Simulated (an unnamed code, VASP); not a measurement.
One calculation of Te2Pb3Se, two programs

```
CELL_PARAMETERS angstrom
-2.28114 9.66595 2.31438
2.28114 -9.66595 2.31438
2.28114 9.66595 -2.31438
ATOMIC_POSITIONS crystal
Te 0.65497 0.98675 0.66822
Te 0.31854 0.98675 0.33178
Pb 0.84032 0.00130 0.83902
Pb 0.16228 0.00130 0.16098
Pb 0.54871 0.04872 0.50000
Se 0.97204 0.97204 0.00000
```

Alike in both runs: task single point; functional PBE; k mesh 6 × 6 × 6; occupations gaussian, width 0.1 eV; no spin polarisation.

```csv
,VASP,unnamed code
version,VASP 6.6.1,unnamed code
potentials or method,"VASP PAW PBE potentials, release 64 (Te, Pb_d, Se)","scalar-relativistic, plane waves, PAW"
plane-wave cutoff (eV),520,420
valence electrons in the cell,60,90
```

The unnamed code gave:

* gap on the k mesh at the Fermi level (eV): 0.72
* least direct gap on the mesh (eV): 0.72
* pressure (GPa): 0.0
* rms of the force components (eV/Å): 0.004

Problem. Which values does VASP return?

Solution. gap on the k mesh at the Fermi level (eV): 0.72; least direct gap on the mesh (eV): 0.72; pressure (GPa): 0.0; rms of the force components (eV/Å): 0.005.

Atom by atom the forces differ by 0.001 eV/Å (rms over components). The functional is the same, so the differences come from potentials, cutoffs and numerics. VASP's potentials hold 60 valence electrons a cell and the unnamed code's 90, so a difference there can come from the potentials and not from the codes.

Neither program's run includes spin-orbit coupling.

How long it took:

|  | VASP | unnamed code |
| --- | --- | --- |
| wall time | not given | 2.9 s |
| run on | 1 core | 4 threads |
| processor | AMD EPYC 7R43 (Zen 3) | AMD EPYC 9R45 (Zen 5) |
| launch command | `mpirun -np 1 vasp_std > vasp.out` | `dft run input.yaml --threads 4 --pin off --max-ram 8192MiB --backend cpu --events-out ev --progress --plain --runs-dir out` |

Each time is that of a single run on a host shared with other jobs, which can slow it. A time includes anything else that the run computed. The unnamed code was a development build. These times show the scale of the cost.
